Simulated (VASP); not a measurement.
# SnBi2Sb2 (Ibam) in VASP: single point with PBE

Aim: the single point of SnBi2Sb2 with PBE.

All numbers are computed with VASP 6.6.1; they aren't measurements. Logs are shortened: lines on timing, memory, paths and dates and some standing lists are left out, and cuts for length are marked.

### 1 The cell of the first run

The structure is orthorhombic, space group Ibam (No. 72). The conventional cell has a = 7.985 Å, b = 12.791 Å, c = 6.554 Å, α = 90.00°, β = 90.00°, γ = 90.00°. Within 4.0 Å of Sb (site symmetry m) lie 5 Bi at 3.07 to 3.44 Å and 2 Sn at 3.36 Å. Sn (site symmetry 222) has 2 Sn at 3.28 Å and 4 Sb at 3.36 Å and 4 Bi at 3.43 Å within 4.3 Å. Bi (site symmetry m) has 5 Sb at 3.07 to 3.44 Å and 2 Sn at 3.43 Å within 4.0 Å.

### 2 Single point, PBE

Input file INCAR:

```
PREC = Accurate
ENCUT = 520
EDIFF = 1E-7
ISMEAR = -1
SIGMA = 0.1
LREAL = F
LASPH = T
NELM = 100
ALGO = Normal
ISIF = 2
LWAVE = F
LCHARG = F
GGA = PE
NBANDS = 65
```

Input file KPOINTS:

```
regular mesh
0
Gamma
  4 4 4
```

Input file POSCAR:

```
SnBi2Sb2
1.0
    0.0000000000      0.0000004317      6.5537036965
    6.3956132757     -3.9927155628      3.2768521113
    6.3956132757      3.9927155628     -3.2768521113
Sb Sn Bi
4 2 4
Direct
    0.3051891082      0.0671959907      0.6775742070
    0.6948108918      0.9328040093      0.3224257930
    0.1948108918      0.6775742070      0.0671959907
    0.8051891082      0.3224257930      0.9328040093
    0.2500000000      0.5000000000      0.5000000000
    0.7500000000      0.5000000000      0.5000000000
    0.1984142251      0.9430562948      0.3398847451
    0.8015857749      0.0569437052      0.6601152549
    0.3015857749      0.3398847451      0.9430562948
    0.6984142251      0.6601152549      0.0569437052
```

Potentials or basis: VASP PAW PBE potentials, release 64 (Sb, Sn_d, Bi_d).

Command:

```
$ cat potpaw_PBE.64/Sb/POTCAR potpaw_PBE.64/Sn_d/POTCAR potpaw_PBE.64/Bi_d/POTCAR > POTCAR
$ mpirun -np 1 vasp_std > vasp.out
```

OUTCAR:

```text
PREC = Accurate
   ENCUT = 520
   EDIFF = 1E-7
   ISMEAR = -1
   LREAL = F
   LASPH = T
   NELM = 100
   ISIF = 2
   GGA = PE

 ion  position               nearest neighbor table
   1  0.305  0.067  0.678-   7 3.07  10 3.15   8 3.28   8 3.28   5 3.36   6 3.36   9 3.44
   2  0.695  0.933  0.322-   8 3.07   9 3.15   7 3.28   7 3.28   6 3.36   5 3.36  10 3.44
   3  0.195  0.678  0.067-   9 3.07   8 3.15  10 3.28  10 3.28   5 3.36   6 3.36   7 3.44
   4  0.805  0.322  0.933-  10 3.07   7 3.15   9 3.28   9 3.28   6 3.36   5 3.36   8 3.44
   5  0.250  0.500  0.500-   6 3.28   6 3.28   3 3.36   1 3.36   4 3.36   2 3.36   7 3.43   9 3.43
                             8 3.43  10 3.43
   6  0.750  0.500  0.500-   5 3.28   5 3.28   4 3.36   2 3.36   3 3.36   1 3.36   8 3.43  10 3.43
                             7 3.43   9 3.43
   7  0.198  0.943  0.340-   1 3.07   4 3.15   2 3.28   2 3.28   5 3.43   6 3.43   3 3.44
   8  0.802  0.057  0.660-   2 3.07   3 3.15   1 3.28   1 3.28   6 3.43   5 3.43   4 3.44
   9  0.302  0.340  0.943-   3 3.07   2 3.15   4 3.28   4 3.28   5 3.43   6 3.43   1 3.44
  10  0.698  0.660  0.057-   4 3.07   1 3.15   3 3.28   3 3.28   6 3.43   5 3.43   2 3.44

  LATTYP: Found a body centered orthorhombic cell.
 ALAT       =     6.5537036965
 B/A-ratio  =     1.2184608776
 C/A-ratio  =     1.9517553957

  Lattice vectors:

 A1 = (  -6.3956132757,  -3.9927155628,   3.2768521113)
 A2 = (  -6.3956132757,   3.9927155628,  -3.2768521113)
 A3 = (   6.3956132757,  -3.9927159945,  -3.2768515852)

Analysis of symmetry for initial positions (statically):
=====================================================================
 Subroutine PRICEL returns:
 Original cell was already a primitive cell.

 Routine SETGRP: Setting up the symmetry group for a
 body centered orthorhombic supercell.

 Subroutine GETGRP returns: Found  8 space group operations
 (whereof  4 operations were pure point group operations)
 out of a pool of  8 trial point group operations.

The static configuration has the point symmetry C_2h.
 The point group associated with its full space group is D_2h.

Analysis of symmetry for dynamics (positions and initial velocities):
=====================================================================
 Subroutine PRICEL returns:
 Original cell was already a primitive cell.

 Routine SETGRP: Setting up the symmetry group for a
 body centered orthorhombic supercell.

 Subroutine GETGRP returns: Found  8 space group operations
 (whereof  4 operations were pure point group operations)
 out of a pool of  8 trial point group operations.

The dynamic configuration has the point symmetry C_2h.
 The point group associated with its full space group is D_2h.

 Subroutine INISYM returns: Found  8 space group operations
 (whereof  4 operations are pure point group operations),
 and found     1 'primitive' translations

----------------------------------------------------------------------------------------

                                     Primitive cell

  volume of cell :     334.7090

  direct lattice vectors                    reciprocal lattice vectors
     0.000000000  0.000000432  6.553703697     0.000000000  0.125228057  0.152585468
     6.395613276 -3.992715563  3.276852111     0.078178586 -0.125228047  0.000000008
     6.395613276  3.992715563 -3.276852111     0.078178586  0.125228047 -0.000000008

  length of vectors
     6.553703697  8.220912753  8.220912753     0.197394000  0.147627758  0.147627758

  position of ions in fractional coordinates (direct lattice)
     0.305189108  0.067195991  0.677574207
     0.694810892  0.932804009  0.322425793
     0.194810892  0.677574207  0.067195991
     0.805189108  0.322425793  0.932804009
     0.250000000  0.500000000  0.500000000
     0.750000000  0.500000000  0.500000000
     0.198414225  0.943056295  0.339884745
     0.801585775  0.056943705  0.660115255
     0.301585775  0.339884745  0.943056295
     0.698414225  0.660115255  0.056943705

  ion indices of the primitive-cell ions
   primitive index   ion index
                 1           1
                 2           2
                 3           3
                 4           4
                 5           5
                 6           6
                 7           7
                 8           8
                 9           9
                10          10

----------------------------------------------------------------------------------------

 KPOINTS: regular mesh

Automatic generation of k-mesh.
 Grid dimensions read from file:
 generate k-points for:    4    4    4

 Generating k-lattice:

  Cartesian coordinates                     Fractional coordinates (reciprocal lattice)
     0.000000000  0.031307014  0.038146367     0.250000000  0.000000000  0.000000000
     0.019544646 -0.031307012  0.000000002     0.000000000  0.250000000 -0.000000000
     0.019544646  0.031307012 -0.000000002     0.000000000 -0.000000000  0.250000000

  Length of vectors
     0.049348500  0.036906940  0.036906940

  Shift w.r.t. Gamma in fractional coordinates (k-lattice)
     0.000000000  0.000000000  0.000000000

 Subroutine IBZKPT returns following result:
 ===========================================

 Found     18 irreducible k-points:

 Following reciprocal coordinates:
            Coordinates               Weight
  0.000000  0.000000  0.000000      1.000000
  0.250000  0.000000  0.000000      4.000000
  0.500000  0.000000  0.000000      2.000000
  0.000000  0.250000 -0.000000      4.000000
  0.250000  0.250000 -0.000000      4.000000
  0.500000  0.250000  0.000000      8.000000
[... 10 lines left out ...]
  0.500000 -0.250000  0.250000      2.000000
  0.000000  0.500000  0.500000      1.000000
   k-points           NKPTS =     18   k-points in BZ     NKDIM =     18   number of bands    NBANDS=     65
   number of dos      NEDOS =    301   number of ions     NIONS =     10
   total plane-waves  NPLWV = 204800
   dimension x,y,z NGX =    50 NGY =   64 NGZ =   64
   dimension x,y,z NGXF=   100 NGYF=  128 NGZF=  128
   ions per type =               4   2   4
   NGX,Y,Z   is equivalent  to a cutoff of  12.68, 12.94, 12.94 a.u.
   NGXF,Y,Z  is equivalent  to a cutoff of  25.37, 25.88, 25.88 a.u.
 SYSTEM =  unknown system
   PREC   = accura    normal or accurate (medium, high low for compatibility)
   ISTART =      0    job   : 0-new  1-cont  2-samecut
   ICHARG =      2    charge: 1-file 2-atom 10-const
   ISPIN  =      1    spin polarized calculation?
   LNONCOLLINEAR =      F non collinear calculations
   LSORBIT =      F    spin-orbit coupling
   LASPH  =      T    aspherical Exc in radial PAW
   ENCUT  =  520.0 eV  38.22 Ry    6.18 a.u.  12.19 15.29 15.29*2*pi/ulx,y,z
   NELM   =    100;   NELMIN=  2; NELMDL= -5     # of ELM steps
   EDIFF  = 0.1E-06   stopping-criterion for ELM
   LREAL  =      F    real-space projection
   EDIFFG = 0.1E-05   stopping-criterion for IOM
   NSW    =      0    number of steps for IOM
   IBRION =     -1    ionic relax: 0-MD 1-quasi-New 2-CG
   NFREE  =      0    steps in history (QN), initial steepest desc. (CG)
   ISIF   =      2    stress and relaxation
   ISYM   =      2    0-nonsym 1-usesym 2-fastsym
   POTIM  = 0.5000    time-step for ionic-motion
   TEBEG  =    0.0;   TEEND  =   0.0 temperature during run
   PSTRESS=    0.0 pullay stress
   NELECT =     108.0000    total number of electrons
   NUPDOWN=      -1.0000    fix difference up-down
   EMIN   =  10.00;   EMAX   =-10.00  energy-range for DOS
   EFERMI =   0.00;   METHOD = LEGACY
   ISMEAR =    -1;   SIGMA  =   0.10  broadening in eV -4-tet -1-fermi 0-gaus
   EFERMI_NEDOS =   21; number of points for ismear=-14 and -15
   IALGO  =     38    algorithm
   IMIX   =      4    mixing-type and parameters
     AMIX     =   0.40;   BMIX     =  1.00
     AMIX_MAG =   1.60;   BMIX_MAG =  1.00
  volume/ion in A,a.u.               =      33.47       225.87
  Fermi-wavevector in a.u.,A,eV,Ry     =   1.122863  2.121904 17.154530  1.260822
  Thomas-Fermi vector in A             =   2.259526
   LORBIT       =      0    0 simple, 1 ext, 2 COOP (PROOUT), +10 PAW based schemes
   GGA     = PE    functional components
   LHFCALC =     F    Hartree Fock is set to
   AEXX    =    0.0000 exact exchange contribution
   IVDW    =     0    specifies the selected vdW correction
   LEPSILON=     F    determine dielectric tensor
   LRPA    =     F    only Hartree local field effects (RPA)
 non-spin polarized calculation
  energy-cutoff  :      520.00
  volume of cell :      334.71
 maximum number of plane-waves:      9040
 NGX is ok and might be reduce to    50

 number of electron     107.9999996 magnetization

 Free energy of the ion-electron system (eV)
  ---------------------------------------------------
  ext. energy  EPLUGINS =         0.00000000
  ---------------------------------------------------
  free energy    TOTEN  =       -38.88501862 eV

  energy without entropy =      -38.74126511  energy(sigma->0) =      -38.81314187

 E-fermi :   6.3198     XC(G=0):  -9.4006

 val. band max:        6.3097898961   @ k =   0.0000   0.2500  -0.0000
 cond. band min:       6.3689370496   @ k =   0.5000  -0.2500   0.2500
 fundamental gap:      0.0591471534
 Fermi energy:         6.3198493814

 k-point     1 :       0.0000    0.0000    0.0000
  band No.  band energies     occupation
      1     -16.5801      2.00000
      2     -16.5748      2.00000
      3     -16.5708      2.00000
      4     -16.5699      2.00000
      5     -16.5661      2.00000
      6     -16.5648      2.00000
[... 57 lines left out ...]
     64       9.2917      0.00000
     65      10.2991      0.00000

 k-point     2 :       0.2500    0.0000    0.0000
  band No.  band energies     occupation
      1     -16.5782      2.00000
      2     -16.5749      2.00000
      3     -16.5719      2.00000
      4     -16.5707      2.00000
      5     -16.5650      2.00000
      6     -16.5643      2.00000
[... 57 lines left out ...]
     64       9.3079      0.00000
     65       9.3261      0.00000

 k-point     3 :       0.5000    0.0000    0.0000
  band No.  band energies     occupation
      1     -16.5742      2.00000
      2     -16.5742      2.00000
      3     -16.5737      2.00000
      4     -16.5737      2.00000
      5     -16.5628      2.00000
      6     -16.5628      2.00000
[... 1009 lines left out ...]
     64       8.5481      0.00000
     65       8.6651      0.00000

 k-point    18 :       0.0000    0.5000    0.5000
  band No.  band energies     occupation
      1     -16.5787      2.00000
      2     -16.5783      2.00000
      3     -16.5713      2.00000
      4     -16.5683      2.00000
      5     -16.5681      2.00000
      6     -16.5640      2.00000
[... 57 lines left out ...]
     64       9.5973      0.00000
     65       9.8068      0.00000

------------------------ aborting loop because EDIFF is reached ----------------------------------------

  FORCE on cell =-STRESS in cart. coord.  units (eV):
  Direction    XX          YY          ZZ          XY          YZ          ZX
  --------------------------------------------------------------------------------------
  -------------------------------------------------------------------------------------
  Total       -0.1972265     -0.1438720     -0.1711709      0.0000000     -0.0000000      0.0000000
  in kB       -0.9440795     -0.6886832     -0.8193571      0.0000000     -0.0000000      0.0000000
  external PRESSURE =      -0.8173733 kB  Pullay stress =       0.0000000 kB

 VOLUME and BASIS-vectors are now :
 -----------------------------------------------------------------------------
  energy-cutoff  :      520.00
  volume of cell :      334.71
      direct lattice vectors                 reciprocal lattice vectors
     0.000000000  0.000000432  6.553703697     0.000000000  0.125228057  0.152585468
     6.395613276 -3.992715563  3.276852111     0.078178586 -0.125228047  0.000000008
     6.395613276  3.992715563 -3.276852111     0.078178586  0.125228047 -0.000000008

 POSITION                                       TOTAL-FORCE (eV/Angst)
 -----------------------------------------------------------------------------------
      4.76326      2.43707     -0.00000         0.002503     -0.001267      0.000000
      8.02796     -2.43707      6.55370        -0.002503      0.001267     -0.000000
      4.76326     -2.43707      3.27685         0.002503      0.001267     -0.000000
      8.02796      2.43707      3.27685        -0.002503     -0.001267      0.000000
      6.39561      0.00000      1.63843         0.000000      0.000000     -0.000000
      6.39561      0.00000      4.91528         0.000000      0.000000     -0.000000
      8.20519     -2.40829      3.27685        -0.003348      0.001183     -0.000000
      4.58603      2.40829      3.27685         0.003348     -0.001183      0.000000
      8.20519      2.40829     -0.00000        -0.003348     -0.001183      0.000000
      4.58603     -2.40829      6.55370         0.003348      0.001183     -0.000000
 -----------------------------------------------------------------------------------
    total drift:                                0.000000     -0.000000      0.000000

  FREE ENERGIE OF THE ION-ELECTRON SYSTEM (eV)
  ---------------------------------------------------
  free  energy   TOTEN  =       -38.8850186224 eV

  energy  without entropy=      -38.7412651106  energy(sigma->0) =      -38.81314187
```

Run time: 11 min. Hardware: 1 thread of Intel Xeon Platinum 8375C at 2.90GHz (Ice Lake), shared host; peak memory 0.66 GiB.

Results:

```
Free energy            : -38.8850 eV
Pressure               : -0.1 GPa
Largest force          : 0.004 eV/Å
Band gap on the k mesh : zero (bands 54 and 55 overlap by 1.34 eV)
```

Forces in eV/Å, atoms in the order of the input:
```
Sb   0.003 -0.001  0.000
Sb  -0.003  0.001  0.000
Sb   0.003  0.001  0.000
Sb  -0.003 -0.001  0.000
Sn   0.000  0.000  0.000
Sn   0.000  0.000  0.000
Bi  -0.003  0.001  0.000
Bi   0.003 -0.001  0.000
Bi  -0.003 -0.001  0.000
Bi   0.003  0.001  0.000
```

Levels at points of the mesh, in eV from the Fermi level:
```tsv
k point	band 52	band 53	band 54	band 55	band 56	band 57
(0.00, 0.00, 0.00)	-0.82	0.27	0.55	0.67	0.79	1.42
(0.50, 0.00, 0.00)	-0.92	-0.73	-0.73	-0.46	-0.46	0.33
(0.00, 0.50, 0.00)	-1.52	-1.05	-0.56	1.09	1.38	1.63
(0.50, 0.50, 0.00)	-0.76	-0.20	-0.20	0.12	0.12	0.90
(0.00, 0.50, 0.50)	-1.29	-0.42	0.56	0.82	0.97	0.98
```

Caveat: spin-orbit coupling is left out, which moves the levels of the heavy elements.

The gap in the log of VASP goes by the Fermi energy; the results here count the filled bands.